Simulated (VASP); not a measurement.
# Ta4Au3 in VASP: single point with PBE

Aim: the single point of Ta4Au3 with PBE.

Everything below comes from runs of VASP 6.6.1. Logs are shortened: lines on timing, memory, paths and dates and some standing lists are left out, and cuts for length are marked.

**1. The cell of the first run**

The cell holds a slab with vacuum, 7 atoms: a = 2.914 Å, b = 2.914 Å, c = 27.296 Å, α = 90.00°, β = 90.00°, γ = 90.00°.

**2. Single point, PBE**

INCAR reads:

```
PREC     = Accurate       # precision mode
ENCUT    = 400            # plane-wave cutoff, eV
EDIFF    = 1E-6           # SCF threshold, eV
ISMEAR   = -1             # smearing method
SIGMA    = 0.05           # smearing width, eV
LREAL    = F              # projectors in reciprocal space
LASPH    = T              # aspherical terms in the spheres
NELM     = 120            # most SCF steps
ALGO     = Normal         # electronic algorithm
ISIF     = 2              # what is computed and relaxed
LWAVE    = F              # write WAVECAR
LCHARG   = T              # write CHGCAR
LDIPOL   = T            
IDIPOL   = 3            
DIPOL    = 0.5 0.5 0.500
GGA      = PE             # functional
LELF     = T              # ELF
LVHAR    = T            
LVACPOTAV= T            
NBANDS   = 48             # bands
GGA_COMPAT= F            
NELMDL   = -8
```

KPOINTS reads:

```
Automatic mesh
0
Gamma
  9 9 1
```

POSCAR reads:

```
Ta4Au3
1.0
    2.9136429400      0.0000000000      0.0000000000
    0.0000000000      2.9136429400      0.0000000000
    0.0000000000      0.0000000000     27.2959694400
Ta Au
4 3
Direct
    0.5000000000      0.5000000000      0.2747658410
    0.5000000000      0.5000000000      0.4249219470
    0.5000000000      0.5000000000      0.5750780530
    0.5000000000      0.5000000000      0.7252341590
    0.0000000000      0.0000000000      0.3498438940
    0.0000000000      0.0000000000      0.5000000000
    0.0000000000      0.0000000000      0.6501561060
```

Potentials or basis: VASP PAW PBE potentials, release 64 (Ta_pv, Au).

Run with:

```bash
$ cat potpaw_PBE.64/Ta_pv/POTCAR potpaw_PBE.64/Au/POTCAR > POTCAR
$ mpirun -np 1 vasp_std > vasp.out
```

OUTCAR:

```text
PREC = Accurate
   ENCUT = 400
   EDIFF = 1E-6
   ISMEAR = -1
   LREAL = F
   LASPH = T
   NELM = 120
   ISIF = 2
   GGA = PE
   NELMDL = -8

 ion  position               nearest neighbor table
   1  0.500  0.500  0.275-   5 2.91   5 2.91   5 2.91   5 2.91
   2  0.500  0.500  0.425-   5 2.91   6 2.91   5 2.91   6 2.91   5 2.91   6 2.91   5 2.91   6 2.91

   3  0.500  0.500  0.575-   6 2.91   7 2.91   6 2.91   7 2.91   6 2.91   7 2.91   6 2.91   7 2.91

   4  0.500  0.500  0.725-   7 2.91   7 2.91   7 2.91   7 2.91
   5  0.000  0.000  0.350-   2 2.91   2 2.91   2 2.91   2 2.91   1 2.91   1 2.91   1 2.91   1 2.91

   6  0.000  0.000  0.500-   2 2.91   3 2.91   2 2.91   3 2.91   2 2.91   3 2.91   2 2.91   3 2.91

   7  0.000  0.000  0.650-   3 2.91   3 2.91   3 2.91   3 2.91   4 2.91   4 2.91   4 2.91   4 2.91

  LATTYP: Found a simple tetragonal cell.
 ALAT       =     2.9136429400
 C/A-ratio  =     9.3683303006

  Lattice vectors:

 A1 = (   2.9136429400,   0.0000000000,   0.0000000000)
 A2 = (   0.0000000000,   2.9136429400,   0.0000000000)
 A3 = (   0.0000000000,   0.0000000000,  27.2959694400)

Analysis of symmetry for initial positions (statically):
=====================================================================
 Subroutine PRICEL returns:
 Original cell was already a primitive cell.

 Routine SETGRP: Setting up the symmetry group for a
 simple tetragonal supercell.

 Subroutine GETGRP returns: Found 16 space group operations
 (whereof 16 operations were pure point group operations)
 out of a pool of 16 trial point group operations.

The static configuration has the point symmetry D_4h.

Analysis of symmetry for dynamics (positions and initial velocities):
=====================================================================
 Subroutine PRICEL returns:
 Original cell was already a primitive cell.

 Routine SETGRP: Setting up the symmetry group for a
 simple tetragonal supercell.

 Subroutine GETGRP returns: Found 16 space group operations
 (whereof 16 operations were pure point group operations)
 out of a pool of 16 trial point group operations.

The dynamic configuration has the point symmetry D_4h.

 Subroutine INISYM returns: Found 16 space group operations
 (whereof 16 operations are pure point group operations),
 and found     1 'primitive' translations

----------------------------------------------------------------------------------------
[... 100 lines left out ...]
   ISYM   =      2    0-nonsym 1-usesym 2-fastsym
   POTIM  = 0.5000    time-step for ionic-motion
   TEBEG  =    0.0;   TEEND  =   0.0 temperature during run
   PSTRESS=    0.0 pullay stress
   NELECT =      77.0000    total number of electrons
   NUPDOWN=      -1.0000    fix difference up-down
   EMIN   =  10.00;   EMAX   =-10.00  energy-range for DOS
   EFERMI =   0.00;   METHOD = LEGACY
   ISMEAR =    -1;   SIGMA  =   0.05  broadening in eV -4-tet -1-fermi 0-gaus
   EFERMI_NEDOS =   21; number of points for ismear=-14 and -15
   IALGO  =     38    algorithm
   IMIX   =      4    mixing-type and parameters
     AMIX     =   0.40;   BMIX     =  1.00
     AMIX_MAG =   1.60;   BMIX_MAG =  1.00
  volume/ion in A,a.u.               =      33.10       223.39
  Fermi-wavevector in a.u.,A,eV,Ry     =   1.133917  2.142793 17.493939  1.285768
  Thomas-Fermi vector in A             =   2.270621
   LORBIT       =      0    0 simple, 1 ext, 2 COOP (PROOUT), +10 PAW based schemes
   GGA     = PE    functional components
   LHFCALC =     F    Hartree Fock is set to
   AEXX    =    0.0000 exact exchange contribution
   IVDW    =     0    specifies the selected vdW correction
   LEPSILON=     F    determine dielectric tensor
   LRPA    =     F    only Hartree local field effects (RPA)
 non-spin polarized calculation
  energy-cutoff  :      400.00
  volume of cell :      231.72
 maximum number of plane-waves:      4253
 NGX is ok and might be reduce to    20
   NGX =  9   NGY =  9   NGZ = 89

 dipolmoment           0.000000      0.000000     -0.000000 electrons x Angstroem

 number of electron      77.0000009 magnetization

 dipolmoment           0.000000      0.000000      0.000000 electrons x Angstroem

 Free energy of the ion-electron system (eV)
  ---------------------------------------------------
  ext. energy  EPLUGINS =         0.00000000
  ---------------------------------------------------
  free energy    TOTEN  =       -53.71469243 eV

  energy without entropy =      -53.66144085  energy(sigma->0) =      -53.68806664

 E-fermi :   2.0050     XC(G=0):  -7.5643

 val. band max:        1.9923746617   @ k =   0.3333   0.2222   0.0000
 cond. band min:       2.0379521690   @ k =   0.3333   0.3333   0.0000
 fundamental gap:      0.0455775072
 Fermi energy:         2.0050178357

 k-point     1 :       0.0000    0.0000    0.0000
  band No.  band energies     occupation
      1     -33.0523      2.00000
      2     -33.0376      2.00000
      3     -33.0052      2.00000
      4     -33.0046      2.00000
      5     -32.3633      2.00000
      6     -32.3633      2.00000
[... 754 lines left out ...]
     47       5.9477      0.00000
     48       6.1205      0.00000

------------------------ aborting loop because EDIFF is reached ----------------------------------------

  FORCE on cell =-STRESS in cart. coord.  units (eV):
  Direction    XX          YY          ZZ          XY          YZ          ZX
  --------------------------------------------------------------------------------------
  -------------------------------------------------------------------------------------
  Total       -4.2322880     -4.2322880      1.5876824      0.0000000     -0.0000000      0.0000000
  in kB      -29.2627148    -29.2627148     10.9774895      0.0000000     -0.0000000      0.0000000
  external PRESSURE =     -15.8493133 kB  Pullay stress =       0.0000000 kB

 VOLUME and BASIS-vectors are now :
 -----------------------------------------------------------------------------
  energy-cutoff  :      400.00
  volume of cell :      231.72
      direct lattice vectors                 reciprocal lattice vectors
     2.913642940  0.000000000  0.000000000     0.343212954  0.000000000  0.000000000
     0.000000000  2.913642940  0.000000000     0.000000000  0.343212954  0.000000000
     0.000000000  0.000000000 27.295969440     0.000000000  0.000000000  0.036635445

 POSITION                                       TOTAL-FORCE (eV/Angst)
 -----------------------------------------------------------------------------------
      1.45682      1.45682      7.50000        -0.000000     -0.000000     -0.107459
      1.45682      1.45682     11.59866        -0.000000      0.000000     -0.014233
      1.45682      1.45682     15.69731         0.000000      0.000000      0.014233
      1.45682      1.45682     19.79597         0.000000     -0.000000      0.107459
      0.00000      0.00000      9.54933        -0.000000     -0.000000     -0.034589
      0.00000      0.00000     13.64798         0.000000      0.000000     -0.000000
      0.00000      0.00000     17.74664         0.000000      0.000000      0.034589
 -----------------------------------------------------------------------------------
    total drift:                               -0.000000     -0.000000     -0.000000

  FREE ENERGIE OF THE ION-ELECTRON SYSTEM (eV)
  ---------------------------------------------------
  free  energy   TOTEN  =       -53.7146924288 eV

  energy  without entropy=      -53.6614408521  energy(sigma->0) =      -53.68806664

 vacuum level on the upper side and lower side of the slab         6.923         6.923
```

OSZICAR:

```text
N       E                     dE             d eps       ncg     rms          rms(c)
DAV:   1     0.554555258780E+03    0.55456E+03   -0.36144E+04  1680   0.121E+03
DAV:   2    -0.323841349396E+02   -0.58694E+03   -0.56685E+03  1640   0.346E+02
DAV:   3    -0.573742191063E+02   -0.24990E+02   -0.23980E+02  1800   0.637E+01
DAV:   4    -0.583384720144E+02   -0.96425E+00   -0.95096E+00  1976   0.114E+01
[... 20 lines left out ...]
DAV:  25    -0.537146826043E+02   -0.82053E-05   -0.73328E-07  1048   0.431E-03    0.144E-03
DAV:  26    -0.537146881564E+02   -0.55522E-05   -0.18849E-07   960   0.177E-03    0.597E-04
DAV:  27    -0.537146908869E+02   -0.27305E-05   -0.85315E-08   976   0.976E-04    0.339E-04
DAV:  28    -0.537146919427E+02   -0.10558E-05   -0.43106E-08   928   0.841E-04    0.207E-04
DAV:  29    -0.537146924288E+02   -0.48613E-06   -0.31734E-08   960   0.448E-04
   1 F= -.53714692E+02 E0= -.53688067E+02  d E =-.532516E-01
```

Wall time 3.8 min (1 thread of Intel Xeon 8481C, shared host); peak memory 0.3 GiB.

What came out:

```
Free energy            : -53.7147 eV
Largest force          : 0.107 eV/Å
Band gap on the k mesh : zero (an odd number of electrons rules out a gap without spin polarisation)
```

Forces on the atoms (eV/Å):
```
Ta   0.000  0.000 -0.107
Ta   0.000  0.000 -0.014
Ta   0.000  0.000  0.014
Ta   0.000  0.000  0.107
Au   0.000  0.000 -0.035
Au   0.000  0.000  0.000
Au   0.000  0.000  0.035
```

Levels at points of the mesh, in eV from the Fermi level:
```
           k point  band 35  band 36  band 37  band 38  band 39  band 40  band 41  band 42  band 43  band 44
(0.00, 0.00, 0.00)    -2.09    -1.87    -1.73    -1.00    -0.26    -0.23     0.37     0.91     1.35     1.96
```

Caveat: spin-orbit coupling is left out, which moves the levels of the heavy elements.

The gap in the log of VASP goes by the Fermi energy; the results here count the filled bands.